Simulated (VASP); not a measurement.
# Ga2Te2O (P3m1) in VASP: single point with PBE

Aim: the single point of Ga2Te2O with PBE.

All numbers are computed with VASP 6.6.1; they aren't measurements. Logs are shortened: lines on timing, memory, paths and dates and some standing lists are left out, and cuts for length are marked.

## Step 1: The cell of the first run

The structure is trigonal, space group P3m1 (No. 156). Conventional cell: a = 4.640 Å, b = 4.640 Å, c = 6.607 Å, α = 90.00°, β = 90.00°, γ = 120.00°. Ga (site symmetry 3m) has 1 Ga at 2.54 Å and 3 Te at 2.78 Å within 3.4 Å. Within 3.4 Å of Ga (site symmetry 3m) lie 1 Ga at 2.54 Å and 3 O at 2.68 Å and 3 Te at 2.69 Å. Te (site symmetry 3m) has 3 Ga at 2.78 Å and 2 Te at 3.15 to 3.46 Å within 3.7 Å. Within 3.5 Å of Te (site symmetry 3m) lie 3 O at 2.68 Å and 3 Ga at 2.69 Å and 2 Te at 3.15 to 3.46 Å. Within 3.5 Å of O (site symmetry 3m) lie 3 Ga at 2.68 Å and 3 Te at 2.68 Å.

The cell was generated, and may not be a known phase.

## Step 2: Single point, PBE

INCAR reads:

```
SYSTEM = Ga2Te2O
ALGO = Normal
EDIFF = 1E-6
ENCUT = 600
GGA = PE
GGA_COMPAT = .FALSE.
ISIF = 2
ISMEAR = 0
LASPH = .TRUE.
LCHARG = .FALSE.
LREAL = .FALSE.
LWAVE = .FALSE.
NBANDS = 30
NELM = 120
PREC = Accurate
SIGMA = 0.15
```

KPOINTS reads:

```
k-points
0
G
  3 3 2
  0 0 0
```

POSCAR reads:

```
Ga2Te2O
1.0
    4.6404347678      0.0000000000      0.0000000000
   -2.3202173839      4.0187343935      0.0000000000
    0.0000000000      0.0000000000      6.6069903540
Ga Te O
2 2 1
Direct
    0.3333333333      0.6666666667      0.8231409740
    0.3333333333      0.6666666667      0.2074158565
    0.0000000000      0.0000000000      0.7119912685
    0.0000000000      0.0000000000      0.2355552864
    0.6666666667      0.3333333333      0.2210280046
```

Potentials or basis: VASP PAW PBE potentials, release 64 (Ga_d, Te, O).

The run is started by

```bash
cat potpaw_PBE.64/Ga_d/POTCAR potpaw_PBE.64/Te/POTCAR potpaw_PBE.64/O/POTCAR > POTCAR
mpirun -np 1 vasp_std > vasp.out
```

OUTCAR:

```text
SYSTEM = Ga2Te2O
   EDIFF = 1E-6
   ENCUT = 600
   GGA = PE
   ISIF = 2
   ISMEAR = 0
   LASPH = .TRUE.
   LREAL = .FALSE.
   NELM = 120
   PREC = Accurate

 ion  position               nearest neighbor table
   1  0.333  0.667  0.823-   2 2.54   3 2.78   3 2.78   3 2.78
   2  0.333  0.667  0.207-   1 2.54   4 2.69   4 2.69   4 2.69
   3  0.000  0.000  0.712-   1 2.78   1 2.78   1 2.78   4 3.15   4 3.46
   4  0.000  0.000  0.236-   5 2.68   5 2.68   5 2.68   2 2.69   2 2.69   2 2.69   3 3.15   3 3.46

   5  0.667  0.333  0.221-   4 2.68   4 2.68   4 2.68

  LATTYP: Found a hexagonal cell.
 ALAT       =     4.6404347678
 C/A-ratio  =     1.4237869261

  Lattice vectors:

 A1 = (   4.6404347678,   0.0000000000,   0.0000000000)
 A2 = (  -2.3202173839,   4.0187343935,   0.0000000000)
 A3 = (   0.0000000000,   0.0000000000,   6.6069903540)

Analysis of symmetry for initial positions (statically):
=====================================================================
 Subroutine PRICEL returns:
 Original cell was already a primitive cell.

 Routine SETGRP: Setting up the symmetry group for a
 hexagonal supercell.

 Subroutine GETGRP returns: Found  6 space group operations
 (whereof  6 operations were pure point group operations)
 out of a pool of 24 trial point group operations.

The static configuration has the point symmetry C_3v.

Analysis of symmetry for dynamics (positions and initial velocities):
=====================================================================
 Subroutine PRICEL returns:
 Original cell was already a primitive cell.

 Routine SETGRP: Setting up the symmetry group for a
 hexagonal supercell.

 Subroutine GETGRP returns: Found  6 space group operations
 (whereof  6 operations were pure point group operations)
 out of a pool of 24 trial point group operations.

The dynamic configuration has the point symmetry C_3v.

 Subroutine INISYM returns: Found  6 space group operations
 (whereof  6 operations are pure point group operations),
 and found     1 'primitive' translations

----------------------------------------------------------------------------------------

                                     Primitive cell

  volume of cell :     123.2116

  direct lattice vectors                    reciprocal lattice vectors
     4.640434768  0.000000000  0.000000000     0.215497049  0.124417279  0.000000000
    -2.320217384  4.018734393  0.000000000     0.000000000  0.248834559  0.000000000
     0.000000000  0.000000000  6.606990354     0.000000000  0.000000000  0.151354845

  length of vectors
     4.640434768  4.640434768  6.606990354     0.248834559  0.248834559  0.151354845

  position of ions in fractional coordinates (direct lattice)
     0.333333333  0.666666667  0.823140974
     0.333333333  0.666666667  0.207415856
     0.000000000  0.000000000  0.711991269
     0.000000000  0.000000000  0.235555286
     0.666666667  0.333333333  0.221028005

  ion indices of the primitive-cell ions
   primitive index   ion index
                 1           1
                 2           2
                 3           3
                 4           4
                 5           5

----------------------------------------------------------------------------------------

 KPOINTS: k-points

Automatic generation of k-mesh.
 Grid dimensions read from file:
 generate k-points for:    3    3    2

 Generating k-lattice:

  Cartesian coordinates                     Fractional coordinates (reciprocal lattice)
     0.071832350  0.041472426  0.000000000     0.333333333 -0.000000000  0.000000000
     0.000000000  0.082944853  0.000000000     0.000000000  0.333333333  0.000000000
     0.000000000  0.000000000  0.075677422     0.000000000  0.000000000  0.500000000

  Length of vectors
     0.082944853  0.082944853  0.075677422

  Shift w.r.t. Gamma in fractional coordinates (k-lattice)
     0.000000000  0.000000000  0.000000000

 Subroutine IBZKPT returns following result:
 ===========================================

 Found      6 irreducible k-points:

 Following reciprocal coordinates:
            Coordinates               Weight
  0.000000  0.000000  0.000000      1.000000
  0.333333 -0.000000  0.000000      6.000000
  0.333333  0.333333  0.000000      2.000000
  0.000000  0.000000  0.500000      1.000000
  0.333333 -0.000000  0.500000      6.000000
  0.333333  0.333333  0.500000      2.000000
   k-points           NKPTS =      6   k-points in BZ     NKDIM =      6   number of bands    NBANDS=     30
   number of dos      NEDOS =    301   number of ions     NIONS =      5
   total plane-waves  NPLWV =  86400
   dimension x,y,z NGX =    40 NGY =   40 NGZ =   54
   dimension x,y,z NGXF=    80 NGYF=   80 NGZF=  108
   ions per type =               2   2   1
   NGX,Y,Z   is equivalent  to a cutoff of  14.33, 14.33, 13.59 a.u.
   NGXF,Y,Z  is equivalent  to a cutoff of  28.66, 28.66, 27.18 a.u.
 SYSTEM =  Ga2Te2O
   PREC   = accura    normal or accurate (medium, high low for compatibility)
   ISTART =      0    job   : 0-new  1-cont  2-samecut
   ICHARG =      2    charge: 1-file 2-atom 10-const
   ISPIN  =      1    spin polarized calculation?
   LNONCOLLINEAR =      F non collinear calculations
   LSORBIT =      F    spin-orbit coupling
   LASPH  =      T    aspherical Exc in radial PAW
   ENCUT  =  600.0 eV  44.10 Ry    6.64 a.u.   9.27  9.27 13.20*2*pi/ulx,y,z
   NELM   =    120;   NELMIN=  2; NELMDL= -5     # of ELM steps
   EDIFF  = 0.1E-05   stopping-criterion for ELM
   LREAL  =      F    real-space projection
   EDIFFG = 0.1E-04   stopping-criterion for IOM
   NSW    =      0    number of steps for IOM
   IBRION =     -1    ionic relax: 0-MD 1-quasi-New 2-CG
   NFREE  =      0    steps in history (QN), initial steepest desc. (CG)
   ISIF   =      2    stress and relaxation
   ISYM   =      2    0-nonsym 1-usesym 2-fastsym
   POTIM  = 0.5000    time-step for ionic-motion
   TEBEG  =    0.0;   TEEND  =   0.0 temperature during run
   PSTRESS=    0.0 pullay stress
   NELECT =      44.0000    total number of electrons
   NUPDOWN=      -1.0000    fix difference up-down
   EMIN   =  10.00;   EMAX   =-10.00  energy-range for DOS
   EFERMI =   0.00;   METHOD = LEGACY
   ISMEAR =     0;   SIGMA  =   0.15  broadening in eV -4-tet -1-fermi 0-gaus
   EFERMI_NEDOS =   21; number of points for ismear=-14 and -15
   IALGO  =     38    algorithm
   IMIX   =      4    mixing-type and parameters
     AMIX     =   0.40;   BMIX     =  1.00
     AMIX_MAG =   1.60;   BMIX_MAG =  1.00
  volume/ion in A,a.u.               =      24.64       166.29
  Fermi-wavevector in a.u.,A,eV,Ry     =   1.161471  2.194863 18.354473  1.349016
  Thomas-Fermi vector in A             =   2.298043
   LORBIT       =      0    0 simple, 1 ext, 2 COOP (PROOUT), +10 PAW based schemes
   GGA     = PE    functional components
   LHFCALC =     F    Hartree Fock is set to
   AEXX    =    0.0000 exact exchange contribution
   IVDW    =     0    specifies the selected vdW correction
   LEPSILON=     F    determine dielectric tensor
   LRPA    =     F    only Hartree local field effects (RPA)
 non-spin polarized calculation
 Gauss-broadening in eV      SIGMA  =   0.15
  energy-cutoff  :      600.00
  volume of cell :      123.21
 maximum number of plane-waves:      4124
 NGX is ok and might be reduce to    40

 number of electron      44.0000000 magnetization

 Free energy of the ion-electron system (eV)
  ---------------------------------------------------
  ext. energy  EPLUGINS =         0.00000000
  ---------------------------------------------------
  free energy    TOTEN  =       -16.95302928 eV

  energy without entropy =      -16.87794324  energy(sigma->0) =      -16.91548626

 E-fermi :   4.5249     XC(G=0):  -9.3390

 val. band max:        4.4914469415   @ k =   0.3333  -0.0000   0.5000
 cond. band min:       4.6023511273   @ k =   0.3333  -0.0000   0.0000
 fundamental gap:      0.1109041858
 Fermi energy:         4.5248556650

 k-point     1 :       0.0000    0.0000    0.0000
  band No.  band energies     occupation
      1     -12.1267      2.00000
      2     -10.5410      2.00000
      3     -10.4206      2.00000
      4     -10.4206      2.00000
      5     -10.3961      2.00000
      6     -10.3961      2.00000
[... 22 lines left out ...]
     29      10.6330      0.00000
     30      10.6330      0.00000

 k-point     2 :       0.3333   -0.0000    0.0000
  band No.  band energies     occupation
      1     -11.9423      2.00000
      2     -10.5438      2.00000
      3     -10.4382      2.00000
      4     -10.4203      2.00000
      5     -10.4059      2.00000
      6     -10.3890      2.00000
[... 22 lines left out ...]
     29      10.7060      0.00000
     30      10.7472      0.00000

 k-point     3 :       0.3333    0.3333    0.0000
  band No.  band energies     occupation
      1     -11.8534      2.00000
      2     -10.5415      2.00000
      3     -10.4484      2.00000
      4     -10.4217      2.00000
      5     -10.4090      2.00000
      6     -10.3858      2.00000
[... 22 lines left out ...]
     29      10.6870      0.00000
     30      11.8674      0.00000

 k-point     4 :       0.0000    0.0000    0.5000
  band No.  band energies     occupation
      1     -12.1228      2.00000
      2     -10.5348      2.00000
      3     -10.4185      2.00000
      4     -10.4185      2.00000
      5     -10.3957      2.00000
      6     -10.3957      2.00000
[... 22 lines left out ...]
     29      10.6011      0.00000
     30      10.6011      0.00000

 k-point     5 :       0.3333   -0.0000    0.5000
  band No.  band energies     occupation
      1     -11.9411      2.00000
      2     -10.5367      2.00000
      3     -10.4332      2.00000
      4     -10.4180      2.00000
      5     -10.4047      2.00000
      6     -10.3888      2.00000
[... 22 lines left out ...]
     29       9.9665      0.00000
     30      10.9137      0.00000

 k-point     6 :       0.3333    0.3333    0.5000
  band No.  band energies     occupation
      1     -11.8532      2.00000
      2     -10.5345      2.00000
      3     -10.4416      2.00000
      4     -10.4190      2.00000
      5     -10.4077      2.00000
      6     -10.3857      2.00000
[... 22 lines left out ...]
     29      10.1797      0.00000
     30      10.5873      0.00000

------------------------ aborting loop because EDIFF is reached ----------------------------------------

  FORCE on cell =-STRESS in cart. coord.  units (eV):
  Direction    XX          YY          ZZ          XY          YZ          ZX
  --------------------------------------------------------------------------------------
  -------------------------------------------------------------------------------------
  Total       -0.0159983     -0.0159983     -0.0227947      0.0000000      0.0000000      0.0000000
  in kB       -0.2080336     -0.2080336     -0.2964097      0.0000000      0.0000000      0.0000000
  external PRESSURE =      -0.2374923 kB  Pullay stress =       0.0000000 kB

 VOLUME and BASIS-vectors are now :
 -----------------------------------------------------------------------------
  energy-cutoff  :      600.00
  volume of cell :      123.21
      direct lattice vectors                 reciprocal lattice vectors
     4.640434768  0.000000000  0.000000000     0.215497049  0.124417279  0.000000000
    -2.320217384  4.018734393  0.000000000     0.000000000  0.248834559  0.000000000
     0.000000000  0.000000000  6.606990354     0.000000000  0.000000000  0.151354845

 POSITION                                       TOTAL-FORCE (eV/Angst)
 -----------------------------------------------------------------------------------
     -0.00000      2.67916      5.43848         0.000000      0.000000      0.001576
     -0.00000      2.67916      1.37039        -0.000000     -0.000000      0.005484
      0.00000      0.00000      4.70412         0.000000     -0.000000      0.002185
      0.00000      0.00000      1.55631        -0.000000     -0.000000     -0.008598
      2.32022      1.33958      1.46033         0.000000     -0.000000     -0.000646
 -----------------------------------------------------------------------------------
    total drift:                                0.000002     -0.000001     -0.000827

  FREE ENERGIE OF THE ION-ELECTRON SYSTEM (eV)
  ---------------------------------------------------
  free  energy   TOTEN  =       -16.9530292820 eV

  energy  without entropy=      -16.8779432367  energy(sigma->0) =      -16.91548626
```

It took 55 s on 1 thread of Intel Xeon (Emerald Rapids), shared host; peak memory 0.28 GiB.

Results:

```yaml
Free_energy: -16.9530 eV
Pressure: 0.0 GPa
Largest_force: 0.009 eV/Å
Band_gap_on_the_k_mesh: zero (bands 22 and 23 overlap by 1.35 eV)
```

Forces in eV/Å, atoms in the order of the input:
```
Ga   0.000  0.000  0.002
Ga   0.000  0.000  0.005
Te   0.000  0.000  0.002
Te   0.000  0.000 -0.009
O    0.000  0.000 -0.001
```

Caveat: the k points lie up to 0.52 Å⁻¹ apart, too coarse for converged energies and pressures of a metal; spin-orbit coupling is left out, which moves the levels of the heavy elements.

The gap in the log of VASP goes by the Fermi energy; the results here count the filled bands.